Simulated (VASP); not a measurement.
# Se (P6_3/mmc) in VASP: single point with PBE

Aim: the single point of Se with PBE.

Program: VASP 6.6.1. These are calculated values, not measurements. Logs are shortened: lines on timing, memory, paths and dates and some standing lists are left out, and cuts for length are marked.

## 1. The cell of the first run

Symmetry: P6_3/mmc, No. 194, hexagonal system. Conventional cell: a = 3.665 Å, b = 3.665 Å, c = 3.837 Å, α = 90.00°, β = 90.00°, γ = 120.00°. Within 3.9 Å of Se (site symmetry -6m2) lie 14 Se at 2.86 to 3.84 Å.

This isn't the form of Se at room conditions, which is trigonal, of chains.

## 2. Single point, PBE (22.31 Å³/atom)

Input file POSCAR:

```
Se
1.0
    3.6647948451      0.0000000000      0.0000000000
   -1.8323974225      3.1738054355      0.0000000000
    0.0000000000      0.0000000000      3.8366401481
Se
2
Direct
    0.3333333333      0.6666666667      0.2500000000
    0.6666666667      0.3333333333      0.7500000000
```

Input file INCAR.step1:

```
PREC = Accurate
ENCUT = 520
EDIFF = 1E-6
ISMEAR = -1
SIGMA = 0.08
LREAL = F
LASPH = T
NELM = 100
ALGO = Normal
ISIF = 2
LWAVE = F
LCHARG = T
GGA = PE
NBANDS = 13
```

Input file KPOINTS.step1:

```
regular mesh
0
Gamma
  14 14 8
```

Input file INCAR.step2:

```
PREC = Accurate
ENCUT = 520
EDIFF = 1E-6
ISMEAR = -5
SIGMA = 0.08
LREAL = F
LASPH = T
NELM = 100
ALGO = Normal
ISIF = 2
LWAVE = F
LCHARG = F
GGA = PE
LORBIT = 11
NBANDS = 13
NEDOS = 2001
ICHARG = 11
```

Input file KPOINTS.step2:

```
regular mesh
0
Gamma
  21 21 12
```

Potentials or basis: VASP PAW PBE potentials, release 64 (Se).

On the command line:

```bash
cat potpaw_PBE.64/Se/POTCAR > POTCAR
cp INCAR.step1 INCAR
cp KPOINTS.step1 KPOINTS
mpirun -np 1 vasp_std > vasp.out
cp INCAR.step2 INCAR
cp KPOINTS.step2 KPOINTS
mpirun -np 1 vasp_std > vasp.out
```

OUTCAR:

```text
PREC = Accurate
   ENCUT = 520
   EDIFF = 1E-6
   ISMEAR = -5
   LREAL = F
   LASPH = T
   NELM = 100
   ISIF = 2
   GGA = PE
   LORBIT = 11
   ICHARG = 11

 ion  position               nearest neighbor table
   1  0.333  0.667  0.250-
   2  0.667  0.333  0.750-

  LATTYP: Found a hexagonal cell.
 ALAT       =     3.6647948451
 C/A-ratio  =     1.0468908384

  Lattice vectors:

 A1 = (   3.6647948451,   0.0000000000,   0.0000000000)
 A2 = (  -1.8323974225,   3.1738054355,   0.0000000000)
 A3 = (   0.0000000000,   0.0000000000,   3.8366401481)

Analysis of symmetry for initial positions (statically):
=====================================================================
 Subroutine PRICEL returns:
 Original cell was already a primitive cell.

 Routine SETGRP: Setting up the symmetry group for a
 hexagonal supercell.

 Subroutine GETGRP returns: Found 24 space group operations
 (whereof 12 operations were pure point group operations)
 out of a pool of 24 trial point group operations.

The static configuration has the point symmetry D_3d.
 The point group associated with its full space group is D_6h.

Analysis of symmetry for dynamics (positions and initial velocities):
=====================================================================
 Subroutine PRICEL returns:
 Original cell was already a primitive cell.

 Routine SETGRP: Setting up the symmetry group for a
 hexagonal supercell.

 Subroutine GETGRP returns: Found 24 space group operations
 (whereof 12 operations were pure point group operations)
 out of a pool of 24 trial point group operations.

The dynamic configuration has the point symmetry D_3d.
 The point group associated with its full space group is D_6h.

 Subroutine INISYM returns: Found 24 space group operations
 (whereof 12 operations are pure point group operations),
 and found     1 'primitive' translations

----------------------------------------------------------------------------------------

                                     Primitive cell

  volume of cell :      44.6253

  direct lattice vectors                    reciprocal lattice vectors
     3.664794845  0.000000000  0.000000000     0.272866570  0.157539588  0.000000000
    -1.832397422  3.173805435  0.000000000     0.000000000  0.315079176  0.000000000
     0.000000000  0.000000000  3.836640148     0.000000000  0.000000000  0.260644721

  length of vectors
     3.664794845  3.664794845  3.836640148     0.315079176  0.315079176  0.260644721

  position of ions in fractional coordinates (direct lattice)
     0.333333333  0.666666667  0.250000000
     0.666666667  0.333333333  0.750000000

  ion indices of the primitive-cell ions
   primitive index   ion index
                 1           1
                 2           2

----------------------------------------------------------------------------------------

 KPOINTS: regular mesh

Automatic generation of k-mesh.
 Grid dimensions read from file:
 generate k-points for:   21   21   12

 Generating k-lattice:

  Cartesian coordinates                     Fractional coordinates (reciprocal lattice)
     0.012993646  0.007501885  0.000000000     0.047619048  0.000000000  0.000000000
     0.000000000  0.015003770  0.000000000     0.000000000  0.047619048  0.000000000
     0.000000000  0.000000000  0.021720393     0.000000000  0.000000000  0.083333333

  Length of vectors
     0.015003770  0.015003770  0.021720393

  Shift w.r.t. Gamma in fractional coordinates (k-lattice)
     0.000000000  0.000000000  0.000000000

 TETIRR: Found   5376 inequivalent tetrahedra from    31752

 Subroutine IBZKPT returns following result:
 ===========================================

 Found    336 irreducible k-points:

 Following reciprocal coordinates:
            Coordinates               Weight
  0.000000  0.000000  0.000000      1.000000
  0.047619  0.000000  0.000000      6.000000
  0.095238  0.000000  0.000000      6.000000
  0.142857  0.000000  0.000000      6.000000
  0.190476  0.000000  0.000000      6.000000
  0.238095 -0.000000  0.000000      6.000000
[... 16 lines left out ...]
  0.142857  0.095238  0.000000     12.000000
  0.190476  0.095238  0.000000     12.000000
 [... further k-points ...]
   k-points           NKPTS =    336   k-points in BZ     NKDIM =    336   number of bands    NBANDS=     13
   number of dos      NEDOS =   2001   number of ions     NIONS =      2
   total plane-waves  NPLWV =  23520
   dimension x,y,z NGX =    28 NGY =   28 NGZ =   30
   dimension x,y,z NGXF=    56 NGYF=   56 NGZF=   60
   ions per type =               2
   NGX,Y,Z   is equivalent  to a cutoff of  12.70, 12.70, 13.00 a.u.
   NGXF,Y,Z  is equivalent  to a cutoff of  25.40, 25.40, 26.00 a.u.
 SYSTEM =  unknown system
   PREC   = accura    normal or accurate (medium, high low for compatibility)
   ISTART =      0    job   : 0-new  1-cont  2-samecut
   ICHARG =     11    charge: 1-file 2-atom 10-const
   ISPIN  =      1    spin polarized calculation?
   LNONCOLLINEAR =      F non collinear calculations
   LSORBIT =      F    spin-orbit coupling
   LASPH  =      T    aspherical Exc in radial PAW
   ENCUT  =  520.0 eV  38.22 Ry    6.18 a.u.   6.81  6.81  7.13*2*pi/ulx,y,z
   NELM   =    100;   NELMIN=  2; NELMDL=  0     # of ELM steps
   EDIFF  = 0.1E-05   stopping-criterion for ELM
   LREAL  =      F    real-space projection
   EDIFFG = 0.1E-04   stopping-criterion for IOM
   NSW    =      0    number of steps for IOM
   IBRION =     -1    ionic relax: 0-MD 1-quasi-New 2-CG
   NFREE  =      0    steps in history (QN), initial steepest desc. (CG)
   ISIF   =      2    stress and relaxation
   ISYM   =      2    0-nonsym 1-usesym 2-fastsym
   POTIM  = 0.5000    time-step for ionic-motion
   TEBEG  =    0.0;   TEEND  =   0.0 temperature during run
   PSTRESS=    0.0 pullay stress
   NELECT =      12.0000    total number of electrons
   NUPDOWN=      -1.0000    fix difference up-down
   EMIN   =  10.00;   EMAX   =-10.00  energy-range for DOS
   EFERMI =   0.00;   METHOD = LEGACY
   ISMEAR =    -5;   SIGMA  =   0.08  broadening in eV -4-tet -1-fermi 0-gaus
   EFERMI_NEDOS =   21; number of points for ismear=-14 and -15
   IALGO  =     38    algorithm
   IMIX   =      4    mixing-type and parameters
     AMIX     =   0.40;   BMIX     =  1.00
     AMIX_MAG =   1.60;   BMIX_MAG =  1.00
  volume/ion in A,a.u.               =      22.31       150.57
  Fermi-wavevector in a.u.,A,eV,Ry     =   1.056675  1.996827 15.191759  1.116563
  Thomas-Fermi vector in A             =   2.191920
   LORBIT       =     11    0 simple, 1 ext, 2 COOP (PROOUT), +10 PAW based schemes
   GGA     = PE    functional components
   LHFCALC =     F    Hartree Fock is set to
   AEXX    =    0.0000 exact exchange contribution
   IVDW    =     0    specifies the selected vdW correction
   LEPSILON=     F    determine dielectric tensor
   LRPA    =     F    only Hartree local field effects (RPA)
 non-spin polarized calculation
 Fermi weights with tetrahedron method with Bloechl corrections
  energy-cutoff  :      520.00
  volume of cell :       44.63
 maximum number of plane-waves:      1222
 NGX is ok and might be reduce to    28

 number of electron      12.0000001 magnetization

 Free energy of the ion-electron system (eV)
  ---------------------------------------------------
  ext. energy  EPLUGINS =         0.00000000
  ---------------------------------------------------
  free energy    TOTEN  =        -6.27798262 eV

  energy without entropy =       -6.27798262  energy(sigma->0) =       -6.27798262

 E-fermi :   4.6848     XC(G=0): -10.0254

 val. band max:        4.7398443969   @ k =   0.2857   0.2857   0.1667
 cond. band min:       4.4876911687   @ k =   0.0000   0.0000   0.4167
 fundamental gap:     -0.2521532282
 Fermi energy:         4.6848302015

 k-point     1 :       0.0000    0.0000    0.0000
  band No.  band energies     occupation
      1     -11.2540      2.00000
      2      -5.5234      2.00000
      3      -0.0704      2.00000
      4       2.4094      2.00000
      5       2.4094      2.00000
      6       5.5103      0.00000
      7       5.5103      0.00000
      8       8.0327      0.00000
      9       8.9155      0.00000
     10      11.8985      0.00000
     11      14.6971      0.00000
     12      14.6971      0.00000
     13      16.4056      0.00000

 k-point     2 :       0.0476    0.0000    0.0000
  band No.  band energies     occupation
      1     -11.2293      2.00000
      2      -5.5499      2.00000
      3      -0.0437      2.00000
      4       2.3309      2.00000
      5       2.3534      2.00000
      6       5.4492      0.00000
      7       5.5711      0.00000
      8       7.9496      0.00000
      9       9.0188      0.00000
     10      12.0255      0.00000
     11      14.5268      0.00000
     12      14.7036      0.00000
     13      16.3259      0.00000

 k-point     3 :       0.0952    0.0000    0.0000
  band No.  band energies     occupation
      1     -11.1557      2.00000
      2      -5.6302      2.00000
      3       0.0359      2.00000
      4       2.1195      2.00000
      5       2.2026      2.00000
      6       5.2818      0.00000
      7       5.7343      0.00000
      8       7.7119      0.00000
      9       9.3111      0.00000
     10      12.3055      0.00000
     11      14.2286      0.00000
     12      14.7373      0.00000
     13      16.1057      0.00000
[... 305 lines left out ...]
 k-point    23 :       0.1429    0.0952    0.0000
  band No.  band energies     occupation
      1     -10.7959      2.00000
      2      -6.0405      2.00000
      3       0.4262      2.00000
      4       1.3630      2.00000
      5       1.6762      2.00000
      6       4.8865     -0.06925
      7       6.1120      0.00000
      8       6.7205      0.00000
      9      10.3731      0.00000
     10      12.0555      0.00000
     11      14.8560      0.00000
     12      15.0533      0.00000
     13      15.1814      0.00000

 k-point    24 :       0.1905    0.0952    0.0000
  band No.  band energies     occupation
      1     -10.5877      2.00000
      2      -6.2860      2.00000
      3       0.6532      2.00000
      4       0.9866      2.00000
      5       1.5700      2.00000
      6       4.6855      1.65060
      7       6.2364      0.00000
      8       6.2820      0.00000
      9      10.5421      0.00000
     10      12.0126      0.00000
     11      14.3936      0.00000
     12      15.5145      0.00000
     13      15.8695      0.00000

 [... further k-points ...]
[... 5 lines left out ...]
  --------------------------------------------------------------------------------------
  -------------------------------------------------------------------------------------
  Total        0.0082219      0.0082219     -0.0203497      0.0000000     -0.0000000      0.0000000
  in kB        0.2951885      0.2951885     -0.7306139      0.0000000     -0.0000000      0.0000000
  external PRESSURE =      -0.0467457 kB  Pullay stress =       0.0000000 kB

 VOLUME and BASIS-vectors are now :
 -----------------------------------------------------------------------------
  energy-cutoff  :      520.00
  volume of cell :       44.63
      direct lattice vectors                 reciprocal lattice vectors
     3.664794845  0.000000000  0.000000000     0.272866570  0.157539588  0.000000000
    -1.832397422  3.173805435  0.000000000     0.000000000  0.315079176  0.000000000
     0.000000000  0.000000000  3.836640148     0.000000000  0.000000000  0.260644721

 POSITION                                       TOTAL-FORCE (eV/Angst)
 -----------------------------------------------------------------------------------
     -0.00000      2.11587      0.95916        -0.000000      0.000000      0.000000
      1.83240      1.05794      2.87748         0.000000     -0.000000      0.000000
 -----------------------------------------------------------------------------------
    total drift:                               -0.000000      0.000000     -0.000000

  FREE ENERGIE OF THE ION-ELECTRON SYSTEM (eV)
  ---------------------------------------------------
  free  energy   TOTEN  =        -6.2779826193 eV

  energy  without entropy=       -6.2779826193  energy(sigma->0) =       -6.27798262

 total charge

# of ion       s       p       d       tot
------------------------------------------
    1        1.538   2.055   0.047   3.641
    2        1.538   2.055   0.047   3.641
--------------------------------------------------
tot          3.077   4.111   0.094   7.282
```

Run time: 2 min. Hardware: 1 thread of Intel Xeon Platinum 8488C (Sapphire Rapids), shared host; peak memory 0.26 GiB.

What came out:

```
Valence electrons inside the program's atomic spheres : Se 3.64
```

Levels at points of the mesh, in eV from the Fermi level:
```
           k point  band 3  band 4  band 5  band 6  band 7  band 8  band 9  band 10
(0.00, 0.00, 0.00)   -4.76   -2.28   -2.28    0.83    0.83    3.35    4.23     7.21
(0.00, 0.00, 0.50)   -1.08   -1.08   -0.63   -0.63   -0.63   -0.63    8.15     8.15
```
